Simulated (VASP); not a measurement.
Here is a VASP 6.6.1 calculation.

The input POSCAR:

```
AgCl
1.0
    0.0000000000      2.8840760000      2.8840760000
    2.8840760000      0.0000000000      2.8840760000
    2.8840760000      2.8840760000      0.0000000000
Ag Cl
1 1
Direct
    0.5000000000      0.5000000000      0.5000000000
    0.0000000000      0.0000000000      0.0000000000
```

INCAR.step1

```
SYSTEM = AgCl
PREC = Accurate ; ENCUT = 550
ISMEAR = 0 ; SIGMA = 0.05
LREAL = .False. ; LASPH = .True.
NELM = 120 ; NBANDS = 16
GGA = PE ; ALGO = Normal
EDIFF = 1E-5 ; LWAVE = .True.
LCHARG = .False. ; GGA_COMPAT = .False.
```

File INCAR.step2:

```
SYSTEM = AgCl
PREC = Accurate ; ENCUT = 550
EDIFF = 1E-6 ; ISMEAR = 0
SIGMA = 0.05 ; LREAL = .False.
LASPH = .True. ; NELM = 120
ALGO = Normal ; ISIF = 2
LWAVE = .False. ; LCHARG = .True.
METAGGA = R2SCAN ; LMIXTAU = .True.
LELF = .True. ; LVHAR = .True.
NBANDS = 16 ; ISTART = 1
GGA_COMPAT = .False.
```

KPOINTS

```
Automatic mesh
0
Gamma
  8 8 8
  0 0 0
```

Potentials or basis: VASP PAW PBE potentials, release 64 (Ag, Cl).

Launch:

```console
$ cat potpaw_PBE.64/Ag/POTCAR potpaw_PBE.64/Cl/POTCAR > POTCAR
$ cp INCAR.step1 INCAR
$ mpirun -np 1 vasp_std > vasp.out
$ cp INCAR.step2 INCAR
$ mpirun -np 1 vasp_std > vasp.out
```

(1) Estimate the band gap on the k mesh.

(2) What does it give for the pressure?

## Answers

(1) 1.46 eV (least direct gap 3.35 eV).

(2) -4.5 GPa.

Caveat: the cell differs from its parent crystal (strain +0.040 along x and y, +0.040 along z); the cell stands under tension; the PAW data sets were made with another functional, which shifts forces and pressure a little.

Cost: the r2SCAN single point behind this (2 atoms in its input) took 35 s (wall time) on one MPI rank of Intel Xeon 6975P-C (Granite Rapids). The host was shared, so the time is rough.
